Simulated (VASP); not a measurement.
Pd:

```xyz
3
Lattice="4.3647 0.0000 0.0000 -2.1823 3.7799 0.0000 0.0000 0.0000 2.6755" Properties=species:S:1:pos:R:3 pbc="T T T"
Pd    0.0000    0.0000    0.0000
Pd    0.0000    2.5199    1.3378
Pd    2.1823    1.2600    1.3378
```

This isn't the form of Pd at room conditions, which is fcc.

```yaml
Program: VASP 6.6.1
Task: relaxation of cell and atoms
Functional: RPBE
Potentials_or_basis: VASP PAW PBE potentials, release 64 (Pd)
Cutoff: 600 eV
k_mesh: 8 × 8 × 12
Occupations: fermi-dirac, width 0.1 eV
Spin: no spin polarisation
```

At the start: pressure 16.7 GPa; volume 14.71 Å³/atom.

Q: How do energy, volume and symmetry change on relaxing?

A: Over 9 steps the energy falls by 73.8 meV/atom and the volume is 16.12 Å³/atom (+9.6 %); space group P6/mmm (No. 191, to 0.1 Å) before and after.

Step by step:
```tsv
step	energy change (eV)	largest force (eV/Å)	pressure (GPa)	volume (Å³)
1	0.0000	0.0000	16.74	44.14
2	0.0501	0.0000	-11.91	54.68
3	-0.2175	0.0000	-0.65	48.62
4	-0.2177	0.0000	-0.39	48.52
5	-0.2176	0.0000	-0.13	48.43
6	-0.2212	0.0000	0.22	48.29
7	-0.2212	0.0000	0.25	48.29
8	-0.2212	0.0000	-0.19	48.44
9	-0.2213	0.0000	0.01	48.37
```

Final structure:
```cif
data_structure
_symmetry_space_group_name_H-M 'P 1'
_symmetry_Int_Tables_number 1
_cell_length_a 4.5439
_cell_length_b 4.5439
_cell_length_c 2.7049
_cell_angle_alpha 90.000
_cell_angle_beta 90.000
_cell_angle_gamma 120.000
_cell_volume 48.37
loop_
_atom_site_label
_atom_site_type_symbol
_atom_site_fract_x
_atom_site_fract_y
_atom_site_fract_z
_atom_site_occupancy
Pd1 Pd 0.00000 0.00000 0.00000 1
Pd2 Pd 0.33333 0.66667 0.50000 1
Pd3 Pd 0.66667 0.33333 0.50000 1
```

Caveat: the PAW data sets were made with another functional, which shifts forces and pressure a little.

The RPBE cell relaxation behind this (3 atoms in its input) took 2.2 min of wall time on one MPI rank of Intel Xeon 6975P-C (Granite Rapids). Launch command: `mpirun -np 1 vasp_std > vasp.out`. The host was shared with other jobs.
